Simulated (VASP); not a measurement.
# In3PN2 (Cmmm) in VASP: notebook

Runs on In3PN2. Level: PBE. Tasks: single point.

Program: VASP 6.6.1. These are calculated values, not measurements. Logs are shortened: lines on timing, memory, paths and dates and some standing lists are left out, and cuts for length are marked.

## Step 1: The cell of the first run

Symmetry: Cmmm, No. 65, orthorhombic system. Conventional cell: a = 5.842 Å, b = 12.816 Å, c = 3.076 Å, α = 90.00°, β = 90.00°, γ = 90.00°. Within 2.9 Å of In (site symmetry m2m) lie 4 N at 2.20 Å and 1 P at 2.61 Å. In (site symmetry mmm) has 14 In at 3.08 to 4.21 Å and 4 P at 3.30 Å and 4 N at 3.52 Å within 4.3 Å. P (site symmetry mmm) has 6 In at 2.61 to 3.30 Å and 2 P at 3.08 Å within 3.4 Å. Within 3.1 Å of N (site symmetry 2/m) lie 4 In at 2.20 Å and 4 N at 2.92 to 3.08 Å.

The cell was generated, and may not be a known phase.

## Step 2: Single point, PBE

Contents of INCAR:

```
PREC     = Accurate       # precision mode
ENCUT    = 600            # plane-wave cutoff, eV
EDIFF    = 1E-6           # SCF threshold, eV
ISMEAR   = 0              # smearing method
SIGMA    = 0.15           # smearing width, eV
LREAL    = F              # projectors in reciprocal space
LASPH    = T              # aspherical terms in the spheres
NELM     = 120            # most SCF steps
ALGO     = Normal         # electronic algorithm
ISIF     = 2              # what is computed and relaxed
LWAVE    = F              # write WAVECAR
LCHARG   = F              # write CHGCAR
GGA      = PE             # functional
NBANDS   = 36             # bands
GGA_COMPAT= F
```

Contents of KPOINTS:

```
Automatic mesh
0
Gamma
  3 3 3
```

Contents of POSCAR:

```
In3PN2
1.0
    2.9209953439     -6.4079709718      0.0000000000
    2.9209953439      6.4079709718      0.0000000000
    0.0000000000      0.0000000000      3.0763997632
In P N
3 1 2
Direct
    0.7966772587      0.2033227413      0.0000000000
    0.2033227413      0.7966772587      0.0000000000
    0.5000000000      0.5000000000      0.5000000000
    0.0000000000      0.0000000000      0.0000000000
    0.5000000000      0.0000000000      0.5000000000
    0.0000000000      0.5000000000      0.5000000000
```

Potentials or basis: VASP PAW PBE potentials, release 64 (In_d, P, N).

The run is started by

```bash
$ cat potpaw_PBE.64/In_d/POTCAR potpaw_PBE.64/P/POTCAR potpaw_PBE.64/N/POTCAR > POTCAR
$ mpirun -np 1 vasp_std > vasp.out
```

OUTCAR:

```text
PREC = Accurate
   ENCUT = 600
   EDIFF = 1E-6
   ISMEAR = 0
   LREAL = F
   LASPH = T
   NELM = 120
   ISIF = 2
   GGA = PE

 ion  position               nearest neighbor table
   1  0.797  0.203  0.000-   5 2.20   6 2.20   5 2.20   6 2.20   4 2.61   2 3.16   2 3.16
   2  0.203  0.797  0.000-   5 2.20   6 2.20   5 2.20   6 2.20   4 2.61   1 3.16   1 3.16
   3  0.500  0.500  0.500-   4 3.30   4 3.30   4 3.30   4 3.30
   4  0.000  0.000  0.000-   1 2.61   2 2.61   3 3.30   3 3.30   3 3.30   3 3.30
   5  0.500  0.000  0.500-   1 2.20   2 2.20   1 2.20   2 2.20
   6  0.000  0.500  0.500-   1 2.20   2 2.20   1 2.20   2 2.20

  LATTYP: Found a base centered orthorhombic cell.
 ALAT       =     5.8419906878
 B/A-ratio  =     2.1937628162
 C/A-ratio  =     0.5266012782

  Lattice vectors:

 A1 = (   2.9209953439,  -6.4079709718,   0.0000000000)
 A2 = (   2.9209953439,   6.4079709718,   0.0000000000)
 A3 = (   0.0000000000,   0.0000000000,   3.0763997632)

Analysis of symmetry for initial positions (statically):
=====================================================================
 Subroutine PRICEL returns:
 Original cell was already a primitive cell.

 Routine SETGRP: Setting up the symmetry group for a
 base centered orthorhombic supercell.

 Subroutine GETGRP returns: Found  8 space group operations
 (whereof  8 operations were pure point group operations)
 out of a pool of  8 trial point group operations.

The static configuration has the point symmetry D_2h.

Analysis of symmetry for dynamics (positions and initial velocities):
=====================================================================
 Subroutine PRICEL returns:
 Original cell was already a primitive cell.

 Routine SETGRP: Setting up the symmetry group for a
 base centered orthorhombic supercell.

 Subroutine GETGRP returns: Found  8 space group operations
 (whereof  8 operations were pure point group operations)
 out of a pool of  8 trial point group operations.

The dynamic configuration has the point symmetry D_2h.

 Subroutine INISYM returns: Found  8 space group operations
 (whereof  8 operations are pure point group operations),
 and found     1 'primitive' translations

----------------------------------------------------------------------------------------

                                     Primitive cell

  volume of cell :     115.1660

  direct lattice vectors                    reciprocal lattice vectors
     2.920995344 -6.407970972  0.000000000     0.171174528 -0.078027819  0.000000000
[... 82 lines left out ...]
   NFREE  =      0    steps in history (QN), initial steepest desc. (CG)
   ISIF   =      2    stress and relaxation
   ISYM   =      2    0-nonsym 1-usesym 2-fastsym
   POTIM  = 0.5000    time-step for ionic-motion
   TEBEG  =    0.0;   TEEND  =   0.0 temperature during run
   PSTRESS=    0.0 pullay stress
   NELECT =      54.0000    total number of electrons
   NUPDOWN=      -1.0000    fix difference up-down
   EMIN   =  10.00;   EMAX   =-10.00  energy-range for DOS
   EFERMI =   0.00;   METHOD = LEGACY
   ISMEAR =     0;   SIGMA  =   0.15  broadening in eV -4-tet -1-fermi 0-gaus
   EFERMI_NEDOS =   21; number of points for ismear=-14 and -15
   IALGO  =     38    algorithm
   IMIX   =      4    mixing-type and parameters
     AMIX     =   0.40;   BMIX     =  1.00
     AMIX_MAG =   1.60;   BMIX_MAG =  1.00
  volume/ion in A,a.u.               =      19.19       129.53
  Fermi-wavevector in a.u.,A,eV,Ry     =   1.271837  2.403423 22.008358  1.617569
  Thomas-Fermi vector in A             =   2.404748
   LORBIT       =      0    0 simple, 1 ext, 2 COOP (PROOUT), +10 PAW based schemes
   GGA     = PE    functional components
   LHFCALC =     F    Hartree Fock is set to
   AEXX    =    0.0000 exact exchange contribution
   IVDW    =     0    specifies the selected vdW correction
   LEPSILON=     F    determine dielectric tensor
   LRPA    =     F    only Hartree local field effects (RPA)
 non-spin polarized calculation
 Gauss-broadening in eV      SIGMA  =   0.15
  energy-cutoff  :      600.00
  volume of cell :      115.17
 maximum number of plane-waves:      3863
   NGX = 29   NGY = 29   NGZ = 13

 number of electron      53.9999996 magnetization

 Free energy of the ion-electron system (eV)
  ---------------------------------------------------
  ext. energy  EPLUGINS =         0.00000000
  ---------------------------------------------------
  free energy    TOTEN  =       -26.03275479 eV

  energy without entropy =      -25.99871316  energy(sigma->0) =      -26.01573397

 E-fermi :   6.0753     XC(G=0): -10.1334

 val. band max:        5.8780988356   @ k =   0.0000   0.0000   0.0000
 cond. band min:       6.1314282911   @ k =   0.3333  -0.0000   0.3333
 fundamental gap:      0.2533294556
 Fermi energy:         6.0753052049

 k-point     1 :       0.0000    0.0000    0.0000
  band No.  band energies     occupation
      1      -9.4725      2.00000
      2      -9.0770      2.00000
      3      -8.7292      2.00000
      4      -8.7253      2.00000
      5      -8.6715      2.00000
      6      -8.5910      2.00000
[... 301 lines left out ...]
     35      12.0663      0.00000
     36      12.4072      0.00000

------------------------ aborting loop because EDIFF is reached ----------------------------------------

  FORCE on cell =-STRESS in cart. coord.  units (eV):
  Direction    XX          YY          ZZ          XY          YZ          ZX
  --------------------------------------------------------------------------------------
  -------------------------------------------------------------------------------------
  Total       -0.1502306     -0.3238519      0.0386074      0.0000000      0.0000000      0.0000000
  in kB       -2.0899933     -4.5053956      0.5371025      0.0000000      0.0000000      0.0000000
  external PRESSURE =      -2.0194288 kB  Pullay stress =       0.0000000 kB

 VOLUME and BASIS-vectors are now :
 -----------------------------------------------------------------------------
  energy-cutoff  :      600.00
  volume of cell :      115.17
      direct lattice vectors                 reciprocal lattice vectors
     2.920995344 -6.407970972  0.000000000     0.171174528 -0.078027819  0.000000000
     2.920995344  6.407970972  0.000000000     0.171174528  0.078027819  0.000000000
     0.000000000  0.000000000  3.076399763     0.000000000  0.000000000  0.325055284

 POSITION                                       TOTAL-FORCE (eV/Angst)
 -----------------------------------------------------------------------------------
      2.92100     -3.80220      0.00000         0.000000     -0.007203      0.000000
      2.92100      3.80220      0.00000         0.000000      0.007203      0.000000
      2.92100      0.00000      1.53820        -0.000000      0.000000      0.000000
      0.00000      0.00000      0.00000         0.000000     -0.000000      0.000000
      1.46050     -3.20399      1.53820         0.000000     -0.000000      0.000000
      1.46050      3.20399      1.53820         0.000000     -0.000000      0.000000
 -----------------------------------------------------------------------------------
    total drift:                                0.000000      0.000000     -0.000000

  FREE ENERGIE OF THE ION-ELECTRON SYSTEM (eV)
  ---------------------------------------------------
  free  energy   TOTEN  =       -26.0327547887 eV

  energy  without entropy=      -25.9987131552  energy(sigma->0) =      -26.01573397
```

Wall time 71 s (1 thread of Intel Xeon (Emerald Rapids), shared host); peak memory 0.29 GiB.

What came out:

- Free energy: -26.0328 eV
- Pressure: -0.2 GPa
- Largest force: 0.007 eV/Å
- Band gap on the k mesh: zero (bands 27 and 28 overlap by 0.17 eV)

Forces in eV/Å, atoms in the order of the input:
```
In   0.000 -0.007  0.000
In   0.000  0.007  0.000
In   0.000  0.000  0.000
P    0.000  0.000  0.000
N    0.000  0.000  0.000
N    0.000  0.000  0.000
```

Levels at points of the mesh, in eV from the Fermi level:
```
           k point  band 25  band 26  band 27  band 28  band 29  band 30
(0.00, 0.00, 0.00)    -0.43    -0.20     0.21     0.23     2.28     2.93
```

Caveat: the k points lie up to 0.68 Å⁻¹ apart; semilocal functionals underestimate gaps, and a narrow one can read as zero; spin-orbit coupling is left out, which moves the levels of the heavy elements.

## Step 3: Single point, PBE

This run uses another cell than the first one, of 19.09 Å³/atom.

Contents of INCAR:

```
SYSTEM = In3PN2
PREC = Accurate
ENCUT = 600
EDIFF = 1E-6
ISMEAR = 0
SIGMA = 0.15
LREAL = .False.
LASPH = .True.
NELM = 120
ALGO = Normal
ISIF = 2
LWAVE = .False.
LCHARG = .False.
GGA = PE
NBANDS = 36
GGA_COMPAT = .False.
```

Contents of KPOINTS:

```
Automatic mesh
0
Gamma
  3 3 3
  0 0 0
```

Contents of POSCAR:

```
In3PN2
1.0
    2.9215077739     -6.3452981283      0.0000000000
    2.9215077739      6.3452981283      0.0000000000
    0.0000000000      0.0000000000      3.0886409443
In P N
3 1 2
Direct
    0.2958985039      0.7041014961      0.0000000000
    0.7041014961      0.2958985039      0.0000000000
    0.0000000000      0.0000000000      0.5000000000
    0.5000000000      0.5000000000      0.0000000000
    0.0000000000      0.5000000000      0.5000000000
    0.5000000000      0.0000000000      0.5000000000
```

Potentials or basis: VASP PAW PBE potentials, release 64 (In_d, P, N).

The run is started by

```bash
$ cat potpaw_PBE.64/In_d/POTCAR potpaw_PBE.64/P/POTCAR potpaw_PBE.64/N/POTCAR > POTCAR
$ mpirun -np 1 vasp_std > vasp.out
```

It took 54 s on 1 thread of Intel Xeon 8481C, shared host; peak memory 0.29 GiB.

It converged, with:

```
Free energy            : -26.0314 eV
Pressure               : 0.0 GPa
Largest force          : 0.014 eV/Å
Band gap on the k mesh : zero (bands 27 and 28 overlap by 0.15 eV)
```

Forces in eV/Å, atoms in the order of the input:
```
In   0.000 -0.014  0.000
In   0.000  0.014  0.000
In   0.000  0.000  0.000
P    0.000  0.000  0.000
N    0.000  0.000  0.000
N    0.000  0.000  0.000
```

Stress tensor (GPa, compression positive):
```
 0.00  0.00  0.00
 0.00  0.48  0.00
 0.00  0.00 -0.59
```

Levels at points of the mesh, in eV from the Fermi level:
| k point | band 24 | band 25 | band 26 | band 27 | band 28 | band 29 | band 30 | band 31 |
| --- | --- | --- | --- | --- | --- | --- | --- | --- |
| (0.00, 0.00, 0.00) | -1.55 | -0.38 | -0.20 | 0.21 | 0.29 | 2.37 | 2.87 | 3.79 |

Caveat: the k points lie up to 0.68 Å⁻¹ apart; semilocal functionals underestimate gaps, and a narrow one can read as zero; spin-orbit coupling is left out, which moves the levels of the heavy elements.

The gap in the log of VASP goes by the Fermi energy; the results here count the filled bands.